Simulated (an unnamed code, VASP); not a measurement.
**Two plane-wave programs on C**

Contents of INCAR:

```
PREC = Accurate
ENCUT = 520
EDIFF = 1E-6
ISMEAR = 0
SIGMA = 0.03
LREAL = False
LASPH = True
NELM = 60
ALGO = Normal
ISIF = 2
LWAVE = False
LCHARG = False
GGA = PE
IVDW = 12
NBANDS = 16
```

The input KPOINTS:

```
Automatic mesh
0
Gamma
  14 10 8
```

POSCAR

```
C
1.0
   -1.2327815062      2.1341012746      0.0000000000
   -1.2327815062      0.0000000000     -3.3978816559
   -3.6983445185     -2.1341012746      0.0000000000
C
4
Direct
    0.2395774191      0.0422615206      0.9061301943
    0.7605123807     -0.0422615206      0.4271732057
    0.2469925912      0.0118897284      0.5804061155
    0.7529176090     -0.0118897284      0.0862904845
```

Input for the unnamed code:

```yaml
crystal:
  lattice:
    - [-1.2327815062, 2.1341012746, 0.0]
    - [-1.2327815062, 0.0, -3.3978816559]
    - [-3.6983445185, -2.1341012746, 0.0]
  atoms:
    - { symbol: C, position: [0.2395774191, 0.0422615206, 0.9061301943] }
    - { symbol: C, position: [0.7605123807, -0.0422615206, 0.4271732057] }
    - { symbol: C, position: [0.2469925912, 0.0118897284, 0.5804061155] }
    - { symbol: C, position: [0.752917609, -0.0118897284, 0.0862904845] }
basis:
  ecutwfc: 520.0
kpoints:
  mp_grid: { grid: [14, 10, 8] }
hamiltonian:
  xc: pbe
  pseudopotentials: { kind: paw, paw: { folder: soft_1 } }
  dispersion: d3bj
scf:
  occupations: { method: gaussian, width: 0.03 }
output:
  forces: true
  stress: true
  eigenvalues: true
  write_density: true
  write_potential: true
  elf: true
  volumetric_format: npy
```

Change from the starting cell: mode 4 frozen in at -0.052 Å and mode 6 at -0.092 Å (largest displacements).

Alike in both runs: task single point; functional PBE; dispersion D3(BJ); k mesh 14 × 10 × 8; occupations gaussian, width 0.03 eV; no spin polarisation.

```csv
,VASP,unnamed code
version,VASP 6.6.1,unnamed code
potentials or method,"VASP PAW PBE potentials, release 64 (C)","scalar-relativistic, plane waves, PAW"
plane-wave cutoff (eV),520,520
valence electrons in the cell,16,16
```

The unnamed code gave:

- gap on the k mesh at the Fermi level (eV): 0.42
- least direct gap on the mesh (eV): 0.56
- pressure (GPa): -3.1
- traceless stress, the component that is largest in VASP (GPa): -0.63
- rms of the force components (eV/Å): 1.016

Q: Estimate VASP's values.

A: gap on the k mesh at the Fermi level (eV): 0.42; least direct gap on the mesh (eV): 0.56; pressure (GPa): -2.6; traceless stress, the component that is largest in VASP (GPa): -0.62; rms of the force components (eV/Å): 1.011.

Atom by atom the forces differ by 0.005 eV/Å (rms over components).

Time and hardware:

- unnamed code: 13 s of wall time on 4 threads of an Arm Neoverse V2, started by `dft run input.yaml --threads 4 --pin off --max-ram 8192MiB --backend cpu --events-out ev --progress --plain --runs-dir out`.

Each run was timed once on a host shared with other jobs, which can slow it. A time includes anything else that the run computed. The unnamed code was a development build. These times show the scale of the cost.
